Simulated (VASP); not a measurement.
# Mn (Fm-3m) in VASP: notebook

The runs below take Mn through single point, with PBE.

Program: VASP 6.6.1. These are calculated values, not measurements. Logs are shortened: lines on timing, memory, paths and dates and some standing lists are left out, and cuts for length are marked.

## 1. The cell of the first run

The structure is cubic, space group Fm-3m (No. 225). Conventional cell: a = 3.432 Å, b = 3.432 Å, c = 3.432 Å, α = 90.00°, β = 90.00°, γ = 90.00°. Mn (site symmetry m-3m) has 12 Mn at 2.43 Å within 3.2 Å.

## 2. Single point, PBE

Input file INCAR:

```
PREC = Accurate
ENCUT = 520
EDIFF = 1E-6
ISMEAR = -1
SIGMA = 0.06122561905347299
LREAL = False
LASPH = True
NELM = 80
ALGO = Normal
ISIF = 2
LWAVE = False
LCHARG = False
GGA = PE
NBANDS = 12
```

Input file KPOINTS:

```
regular mesh
0
Gamma
  27 27 27
```

Input file POSCAR:

```
Mn
1.0
    0.0000000000      1.7161235827      1.7161235827
    1.7161235827      0.0000000000      1.7161235827
    1.7161235827      1.7161235827      0.0000000000
Mn
1
Direct
    0.0000000000      0.0000000000      0.0000000000
```

Potentials or basis: VASP PAW PBE potentials, release 64 (Mn_pv).

On the command line:

```bash
cat potpaw_PBE.64/Mn_pv/POTCAR > POTCAR
mpirun -np 1 vasp_std > vasp.out
```

OUTCAR:

```text
PREC = Accurate
   ENCUT = 520
   EDIFF = 1E-6
   ISMEAR = -1
   LREAL = False
   LASPH = True
   NELM = 80
   ISIF = 2
   GGA = PE

 ion  position               nearest neighbor table
   1  0.000  0.000  0.000-

  LATTYP: Found a face centered cubic cell.
 ALAT       =     3.4322471654

  Lattice vectors:

 A1 = (   0.0000000000,   1.7161235827,   1.7161235827)
 A2 = (   1.7161235827,   0.0000000000,   1.7161235827)
 A3 = (   1.7161235827,   1.7161235827,   0.0000000000)

Analysis of symmetry for initial positions (statically):
=====================================================================
 Subroutine PRICEL returns:
 Original cell was already a primitive cell.

 Routine SETGRP: Setting up the symmetry group for a
 face centered cubic supercell.

 Subroutine GETGRP returns: Found 48 space group operations
 (whereof 48 operations were pure point group operations)
 out of a pool of 48 trial point group operations.

The static configuration has the point symmetry O_h .

Analysis of symmetry for dynamics (positions and initial velocities):
=====================================================================
 Subroutine PRICEL returns:
 Original cell was already a primitive cell.

 Routine SETGRP: Setting up the symmetry group for a
 face centered cubic supercell.

 Subroutine GETGRP returns: Found 48 space group operations
 (whereof 48 operations were pure point group operations)
 out of a pool of 48 trial point group operations.

The dynamic configuration has the point symmetry O_h .

 Subroutine INISYM returns: Found 48 space group operations
 (whereof 48 operations are pure point group operations),
 and found     1 'primitive' translations

----------------------------------------------------------------------------------------

                                     Primitive cell

  volume of cell :      10.1082

  direct lattice vectors                    reciprocal lattice vectors
     0.000000000  1.716123583  1.716123583    -0.291354309  0.291354309  0.291354309
     1.716123583  0.000000000  1.716123583     0.291354309 -0.291354309  0.291354309
     1.716123583  1.716123583  0.000000000     0.291354309  0.291354309 -0.291354309

  length of vectors
     2.426965245  2.426965245  2.426965245     0.504640466  0.504640466  0.504640466

  position of ions in fractional coordinates (direct lattice)
     0.000000000  0.000000000  0.000000000

[... 81 lines left out ...]
   ISIF   =      2    stress and relaxation
   ISYM   =      2    0-nonsym 1-usesym 2-fastsym
   POTIM  = 0.5000    time-step for ionic-motion
   TEBEG  =    0.0;   TEEND  =   0.0 temperature during run
   PSTRESS=    0.0 pullay stress
   NELECT =      13.0000    total number of electrons
   NUPDOWN=      -1.0000    fix difference up-down
   EMIN   =  10.00;   EMAX   =-10.00  energy-range for DOS
   EFERMI =   0.00;   METHOD = LEGACY
   ISMEAR =    -1;   SIGMA  =   0.06  broadening in eV -4-tet -1-fermi 0-gaus
   EFERMI_NEDOS =   21; number of points for ismear=-14 and -15
   IALGO  =     38    algorithm
   IMIX   =      4    mixing-type and parameters
     AMIX     =   0.40;   BMIX     =  1.00
     AMIX_MAG =   1.60;   BMIX_MAG =  1.00
  volume/ion in A,a.u.               =      10.11        68.21
  Fermi-wavevector in a.u.,A,eV,Ry     =   1.780317  3.364312 43.124065  3.169529
  Thomas-Fermi vector in A             =   2.845133
   LORBIT       =      0    0 simple, 1 ext, 2 COOP (PROOUT), +10 PAW based schemes
   GGA     = PE    functional components
   LHFCALC =     F    Hartree Fock is set to
   AEXX    =    0.0000 exact exchange contribution
   IVDW    =     0    specifies the selected vdW correction
   LEPSILON=     F    determine dielectric tensor
   LRPA    =     F    only Hartree local field effects (RPA)
 non-spin polarized calculation
  energy-cutoff  :      520.00
  volume of cell :       10.11
 maximum number of plane-waves:       290
 NGX is ok and might be reduce to    18
   NGX =  9   NGY =  9   NGZ =  9

 number of electron      13.0000014 magnetization

 Free energy of the ion-electron system (eV)
  ---------------------------------------------------
  ext. energy  EPLUGINS =         0.00000000
  ---------------------------------------------------
  free energy    TOTEN  =        -8.88808063 eV

  energy without entropy =       -8.87077587  energy(sigma->0) =       -8.87942825

 E-fermi :  11.3982     XC(G=0): -14.3961

 val. band max:       11.3963259510   @ k =   0.2593   0.1852   0.0741
 cond. band min:      11.4032583044   @ k =   0.2963   0.2222   0.0370
 fundamental gap:      0.0069323534
 Fermi energy:        11.3982046082

 k-point     1 :       0.0000    0.0000    0.0000
  band No.  band energies     occupation
      1     -36.2118      2.00000
      2     -36.2118      2.00000
      3     -36.2118      2.00000
      4       2.8189      2.00000
      5      10.1420      2.00000
      6      10.1420      2.00000
      7      10.1420      2.00000
      8      11.9875      0.00013
      9      11.9875      0.00013
     10      33.2014      0.00000
     11      39.4357      0.00000
     12      39.4357      0.00000
[... 331 lines left out ...]
 k-point    24 :       0.3704    0.0370    0.0000
  band No.  band energies     occupation
      1     -36.9675      2.00000
      2     -36.3189      2.00000
      3     -36.3098      2.00000
      4       6.3637      2.00000
      5      10.1256      2.00000
      6      10.2344      2.00000
      7      10.2516      2.00000
      8      12.7631      0.00000
      9      12.8932      0.00000
     10      24.3047      0.00000
     11      32.7561      0.00000
     12      38.1908      0.00000

 [... further k-points ...]

------------------------ aborting loop because EDIFF is reached ----------------------------------------

  FORCE on cell =-STRESS in cart. coord.  units (eV):
  Direction    XX          YY          ZZ          XY          YZ          ZX
  --------------------------------------------------------------------------------------
  -------------------------------------------------------------------------------------
  Total        1.2329113      1.2329113      1.2329113     -0.0000000     -0.0000000     -0.0000000
  in kB      195.4189832    195.4189832    195.4189832     -0.0000000     -0.0000000     -0.0000000
  external PRESSURE =     195.4189832 kB  Pullay stress =       0.0000000 kB

 VOLUME and BASIS-vectors are now :
 -----------------------------------------------------------------------------
  energy-cutoff  :      520.00
  volume of cell :       10.11
      direct lattice vectors                 reciprocal lattice vectors
     0.000000000  1.716123583  1.716123583    -0.291354309  0.291354309  0.291354309
     1.716123583  0.000000000  1.716123583     0.291354309 -0.291354309  0.291354309
     1.716123583  1.716123583  0.000000000     0.291354309  0.291354309 -0.291354309

 POSITION                                       TOTAL-FORCE (eV/Angst)
 -----------------------------------------------------------------------------------
      0.00000      0.00000      0.00000         0.000000      0.000000      0.000000
 -----------------------------------------------------------------------------------
    total drift:                                0.000000     -0.000000     -0.000000

  FREE ENERGIE OF THE ION-ELECTRON SYSTEM (eV)
  ---------------------------------------------------
  free  energy   TOTEN  =        -8.8880806344 eV

  energy  without entropy=       -8.8707758741  energy(sigma->0) =       -8.87942825
```

OSZICAR:

```text
N       E                     dE             d eps       ncg     rms          rms(c)
DAV:   1     0.774046149397E+02    0.77405E+02   -0.77312E+03 13648   0.141E+03
DAV:   2    -0.915256085165E+01   -0.86557E+02   -0.83060E+02 13724   0.317E+02
DAV:   3    -0.104851354292E+02   -0.13326E+01   -0.13284E+01 14668   0.457E+01
DAV:   4    -0.104926093933E+02   -0.74740E-02   -0.74736E-02 14696   0.332E+00
DAV:   5    -0.104926954148E+02   -0.86021E-04   -0.86021E-04 14652   0.354E-01    0.140E+01
DAV:   6    -0.893553954741E+01    0.15572E+01   -0.39623E+00 13876   0.412E+01    0.153E+00
DAV:   7    -0.890004783185E+01    0.35492E-01   -0.10685E-01 14796   0.610E+00    0.795E-01
DAV:   8    -0.888825003919E+01    0.11798E-01   -0.29189E-03 14552   0.896E-01    0.166E-01
DAV:   9    -0.888809080961E+01    0.15923E-03   -0.80536E-04 14292   0.508E-01    0.301E-02
DAV:  10    -0.888808457995E+01    0.62297E-05   -0.73919E-06 14456   0.364E-02    0.830E-03
DAV:  11    -0.888808034037E+01    0.42396E-05   -0.31548E-07  8972   0.100E-02    0.639E-04
DAV:  12    -0.888808063438E+01   -0.29402E-06   -0.40835E-08  6940   0.329E-03
   1 F= -.88880806E+01 E0= -.88794283E+01  d E =-.173048E-01
```

stdout:

```text
POSCAR found type information on POSCAR Mn
 POSCAR found :  1 types and       1 ions
 scaLAPACK will be used
 LDA part: xc-table for (Slater+PW92), standard interpolation
 POSCAR, INCAR and KPOINTS ok, starting setup
 FFT: planning ... GRIDC
 FFT: planning ... GRID_SOFT
 FFT: planning ... GRID
 WAVECAR not read
 entering main loop
```

Wall time 50 s (1 thread of Intel Xeon Platinum 8259CL at 2.50GHz (Skylake/Cascade Lake), shared host); peak memory 0.17 GiB.

Results:

```yaml
Free_energy: -8.8881 eV
Pressure: 19.5 GPa
```

Caveat: the run has no spin polarisation. Spin polarisation is off, so any magnetic state and its effect on volume and gap are missing.

## 3. Single point, PBE

This run uses another cell than the first one, of 10.32 Å³/atom, 1.021 times its volume.

Input file INCAR:

```
PREC = Accurate ; ENCUT = 520
EDIFF = 1E-6 ; ISMEAR = -1
SIGMA = 0.06122561905347299 ; LREAL = F
LASPH = T ; NELM = 80
ALGO = Normal ; ISIF = 2
LWAVE = F ; LCHARG = F
GGA = PE ; NBANDS = 12
```

KPOINTS is that of step 2.

Input file POSCAR:

```
Mn
1.0
    0.0000000000      1.7282093582      1.7282093582
    1.7282093582      0.0000000000      1.7282093582
    1.7282093582      1.7282093582      0.0000000000
Mn
1
Direct
    0.0000000000      0.0000000000      0.0000000000
```

Potentials or basis: VASP PAW PBE potentials, release 64 (Mn_pv).

On the command line:

```bash
cat potpaw_PBE.64/Mn_pv/POTCAR > POTCAR
mpirun -np 1 vasp_std > vasp.out
```

Wall time 58 s (1 thread of Intel Xeon Platinum 8259CL at 2.50GHz (Skylake/Cascade Lake), shared host); peak memory 0.17 GiB.

Results (log left out):

```yaml
Free_energy: -8.9094 eV
Pressure: 12.2 GPa
```

Levels at points of the mesh, in eV from the Fermi level:
```csv
k point,band 5,band 6,band 7,band 8,band 9,band 10
"(0.00, 0.00, 0.00)",-1.22,-1.22,-1.22,0.57,0.57,21.66
```

Caveat: the run has no spin polarisation. Spin polarisation is off, so any magnetic state and its effect on volume and gap are missing.

## 4. Single point, PBE

This run uses another cell than the first one, of 10.54 Å³/atom, 1.043 times its volume.

Input file INCAR:

```
ALGO     = Normal         # electronic algorithm
EDIFF    = 1E-6           # SCF threshold, eV
ENCUT    = 520            # plane-wave cutoff, eV
GGA      = PE             # functional
ISIF     = 2              # what is computed and relaxed
ISMEAR   = -1             # smearing method
LASPH    = T              # aspherical terms in the spheres
LCHARG   = F              # write CHGCAR
LREAL    = F              # projectors in reciprocal space
LWAVE    = F              # write WAVECAR
NBANDS   = 12             # bands
NELM     = 80             # most SCF steps
PREC     = Accurate       # precision mode
SIGMA    = 0.06122561905347299 # smearing width, eV
```

Input file KPOINTS:

```
k-points
0
Gamma
  27 27 27
```

Input file POSCAR:

```
Mn
1.0
    0.0000000000      1.7401284201      1.7401284201
    1.7401284201      0.0000000000      1.7401284201
    1.7401284201      1.7401284201      0.0000000000
Mn
1
Direct
    0.0000000000      0.0000000000      0.0000000000
```

Potentials or basis: VASP PAW PBE potentials, release 64 (Mn_pv).

On the command line:

```bash
cat potpaw_PBE.64/Mn_pv/POTCAR > POTCAR
mpirun -np 1 vasp_std > vasp.out
```

OUTCAR:

```text
EDIFF = 1E-6
   ENCUT = 520
   GGA = PE
   ISIF = 2
   ISMEAR = -1
   LASPH = T
   LREAL = F
   NELM = 80
   PREC = Accurate

 ion  position               nearest neighbor table
   1  0.000  0.000  0.000-

  LATTYP: Found a face centered cubic cell.
 ALAT       =     3.4802568402

  Lattice vectors:

 A1 = (   0.0000000000,   1.7401284201,   1.7401284201)
 A2 = (   1.7401284201,   0.0000000000,   1.7401284201)
 A3 = (   1.7401284201,   1.7401284201,   0.0000000000)

Analysis of symmetry for initial positions (statically):
[... 529 lines left out ...]
      6       9.6592      2.00000
      7       9.7047      2.00000
      8      12.0659      0.00000
      9      12.1885      0.00000
     10      23.1718      0.00000
     11      31.8242      0.00000
     12      36.7734      0.00000

 [... further k-points ...]
[... 5 lines left out ...]
  --------------------------------------------------------------------------------------
  -------------------------------------------------------------------------------------
  Total        0.3678377      0.3678377      0.3678377     -0.0000000     -0.0000000      0.0000000
  in kB       55.9233185     55.9233185     55.9233185     -0.0000000     -0.0000000      0.0000000
  external PRESSURE =      55.9233185 kB  Pullay stress =       0.0000000 kB

 VOLUME and BASIS-vectors are now :
 -----------------------------------------------------------------------------
  energy-cutoff  :      520.00
  volume of cell :       10.54
      direct lattice vectors                 reciprocal lattice vectors
     0.000000000  1.740128420  1.740128420    -0.287335115  0.287335115  0.287335115
     1.740128420  0.000000000  1.740128420     0.287335115 -0.287335115  0.287335115
     1.740128420  1.740128420  0.000000000     0.287335115  0.287335115 -0.287335115

 POSITION                                       TOTAL-FORCE (eV/Angst)
 -----------------------------------------------------------------------------------
      0.00000      0.00000      0.00000         0.000000      0.000000     -0.000000
 -----------------------------------------------------------------------------------
    total drift:                                0.000000     -0.000000     -0.000000

  FREE ENERGIE OF THE ION-ELECTRON SYSTEM (eV)
  ---------------------------------------------------
  free  energy   TOTEN  =        -8.9213220506 eV

  energy  without entropy=       -8.9031594856  energy(sigma->0) =       -8.91224077
```

stdout:

```text
POSCAR found type information on POSCAR Mn
 POSCAR found :  1 types and       1 ions
 scaLAPACK will be used
 LDA part: xc-table for (Slater+PW92), standard interpolation
 POSCAR, INCAR and KPOINTS ok, starting setup
 FFT: planning ... GRIDC
 FFT: planning ... GRID_SOFT
 FFT: planning ... GRID
 WAVECAR not read
 entering main loop
```

Run time: 60 s. Hardware: 1 thread of Intel Xeon Platinum 8259CL at 2.50GHz (Skylake/Cascade Lake), shared host; peak memory 0.17 GiB.

Results:

```yaml
Free_energy: -8.9213 eV
Pressure: 5.6 GPa
```

Levels at points of the mesh, in eV from the Fermi level:
| k point | band 3 | band 4 | band 5 | band 6 | band 7 | band 8 | band 9 | band 10 | band 11 | band 12 |
| --- | --- | --- | --- | --- | --- | --- | --- | --- | --- | --- |
| (0.00, 0.00, 0.00) | -47.64 | -8.39 | -1.18 | -1.18 | -1.18 | 0.55 | 0.55 | 21.53 | 27.47 | 27.47 |

Caveat: the run has no spin polarisation.

## 5. Single point, PBE

This run uses another cell than the first one, of 10.75 Å³/atom, 1.064 times its volume.

Input file INCAR:

```
SYSTEM = Mn
PREC = Accurate
ENCUT = 520
EDIFF = 1E-6
ISMEAR = -1
SIGMA = 0.06122561905347299
LREAL = .FALSE.
LASPH = .TRUE.
NELM = 60
ALGO = Normal
ISIF = 2
LWAVE = .FALSE.
LCHARG = .FALSE.
GGA = PE
NBANDS = 12
```

Input file KPOINTS:

```
Automatic mesh
0
G
  27 27 27
  0 0 0
```

Input file POSCAR:

```
Mn
1.0
    0.0000000000      1.7518864012      1.7518864012
    1.7518864012      0.0000000000      1.7518864012
    1.7518864012      1.7518864012      0.0000000000
Mn
1
Direct
    0.0000000000      0.0000000000      0.0000000000
```

On the command line:

```bash
cat potpaw_PBE.64/Mn_pv/POTCAR > POTCAR
mpirun -np 1 vasp_std > vasp.out
```

Wall time 55 s (1 thread of Intel Xeon Platinum 8259CL at 2.50GHz (Skylake/Cascade Lake), shared host); peak memory 0.18 GiB.

It converged, with:

- Free energy: -8.9249 eV
- Pressure: -0.3 GPa

Levels at points of the mesh, in eV from the Fermi level:
```csv
k point,band 4,band 5,band 6,band 7,band 8,band 9,band 10,band 11
"(0.00, 0.00, 0.00)",-8.30,-1.15,-1.15,-1.15,0.54,0.54,21.39,27.20
```

Caveat: the run has no spin polarisation.

## 6. Single point, PBE

This run uses another cell than the first one, of 10.97 Å³/atom, 1.085 times its volume.

Input file INCAR:

```
PREC = Accurate
ENCUT = 520
EDIFF = 1E-7
ISMEAR = -1
SIGMA = 0.06122561905347299
LREAL = False
LASPH = True
NELM = 80
ALGO = Normal
ISIF = 2
LWAVE = False
LCHARG = True
GGA = PE
LELF = True
LVHAR = True
NBANDS = 12
```

Input file KPOINTS:

```
Automatic mesh
0
Gamma
  27 27 27
```

Input file POSCAR:

```
Mn
1.0
    0.0000000000      1.7634886360      1.7634886360
    1.7634886360      0.0000000000      1.7634886360
    1.7634886360      1.7634886360      0.0000000000
Mn
1
Direct
    0.0000000000      0.0000000000      0.0000000000
```

Potentials or basis: VASP PAW PBE potentials, release 64 (Mn_pv).

On the command line:

```bash
cat potpaw_PBE.64/Mn_pv/POTCAR > POTCAR
mpirun -np 1 vasp_std > vasp.out
```

It took 73 s on 1 thread of Intel Xeon Platinum 8259CL at 2.50GHz (Skylake/Cascade Lake), shared host; peak memory 0.18 GiB.

Results (log left out):

| Property | Result |
| --- | --- |
| Free energy | -8.9210 eV |
| Pressure | -5.6 GPa |

Levels at points of the mesh, in eV from the Fermi level:
```csv
k point,band 3,band 4,band 5,band 6,band 7,band 8,band 9,band 10,band 11,band 12
"(0.00, 0.00, 0.00)",-47.67,-8.21,-1.11,-1.11,-1.11,0.52,0.52,21.26,26.93,26.93
```

Caveat: the run has no spin polarisation. Spin polarisation is off, so any magnetic state and its effect on volume and gap are missing.

## 7. The runs side by side

```tsv
cell	gap on the mesh (eV)	pressure (GPa)
a = 2.427 Å, angles 60.0°, 1 atom	none	19.5
a = 2.444 Å, angles 60.0°, 1 atom	none	12.2
a = 2.461 Å, angles 60.0°, 1 atom	none	5.6
a = 2.478 Å, angles 60.0°, 1 atom	none	-0.3
a = 2.494 Å, angles 60.0°, 1 atom	none	-5.6
```

Alike in all rows: task single point; level PBE; potentials or basis VASP PAW PBE potentials, release 64 (Mn_pv); no spin polarisation; k mesh 27 × 27 × 27; cutoff (eV) 520; smearing fermi-dirac 0.0612256 eV.

Caveats: the run has no spin polarisation.

Absolute energies hang on the potentials; compare differences alone.
